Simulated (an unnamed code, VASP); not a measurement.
# One calculation of Sb, two programs

Contents of INCAR:

```
  ALGO = Normal
  EDIFF = 1E-6
  ENCUT = 500
  GGA = PE
  GGA_COMPAT = False
  ISIF = 2
  ISMEAR = 0
  IVDW = 12
  LASPH = True
  LCHARG = False
  LREAL = False
  LWAVE = False
  NBANDS = 22
  NELM = 120
  PREC = Accurate
  SIGMA = 0.15
```

KPOINTS

```
k-points
0
Gamma
  15 15 15
```

POSCAR

```
Sb
1.0
    2.0237923961      1.1684370847      4.2278866706
   -2.0237923961      1.1684370847      4.2278866706
    0.0000000000     -2.3368741693      4.2278866706
Sb
2
Direct
    0.2336400000      0.2336400000      0.2336400000
    0.7663600000      0.7663600000      0.7663600000
```

Input for the unnamed code:

```yaml
crystal:
  lattice:
    - [2.0237923961, 1.1684370847, 4.2278866706]
    - [-2.0237923961, 1.1684370847, 4.2278866706]
    - [0.0, -2.3368741693, 4.2278866706]
  atoms:
    - { symbol: Sb, position: [0.23364, 0.23364, 0.23364] }
    - { symbol: Sb, position: [0.76636, 0.76636, 0.76636] }
basis:
  ecutwfc: 420
kpoints:
  mp_grid: { grid: [15, 15, 15] }
hamiltonian:
  xc: pbe
  dispersion: d3bj
scf:
  occupations: { method: gaussian, width: 0.15 }
output:
  forces: true
  stress: true
  eigenvalues: true
```

Alike in both runs: task single point; functional PBE; dispersion D3(BJ); k mesh 15 × 15 × 15; occupations gaussian, width 0.15 eV; no spin polarisation.

|  | VASP | unnamed code |
| --- | --- | --- |
| version | VASP 6.6.1 | unnamed code |
| potentials or method | VASP PAW PBE potentials, release 64 (Sb_d_GW) | scalar-relativistic, plane waves, PAW |
| plane-wave cutoff (eV) | 500 | 420 |
| valence electrons in the cell | 30 | 30 |

```tsv
	VASP	unnamed code	unnamed code less VASP
gap on the k mesh at the Fermi level (eV)	none	none	-
pressure (GPa)	0.9	0.9	+0.05
traceless stress, the component that is largest in VASP (GPa)	-3.01	-3.00	+0.014
rms of the force components (eV/Å)	0.016	0.013	-0.0033
```

Atom by atom the forces differ by 0.003 eV/Å (rms over components). A gap of «none» marks a metal or a gap that the smearing closes.

Spin-orbit coupling is off throughout.

Cost of the runs:

|  | unnamed code | VASP |
| --- | --- | --- |
| wall time | 21 s | not given |
| run on | 1 thread | 1 core |
| processor | not recorded | AMD EPYC 9R45 (Zen 5) |
| launch command | `dft run input.yaml --threads 1 --pin off --max-ram 1228MiB --backend cpu --events-out ev --progress --plain --runs-dir out` | `mpirun -np 1 vasp_std > vasp.out` |

Each time is that of a single run on a host shared with other jobs, which can slow it. A time includes anything else that the run computed. The unnamed code was a development build. These times show the scale of the cost.
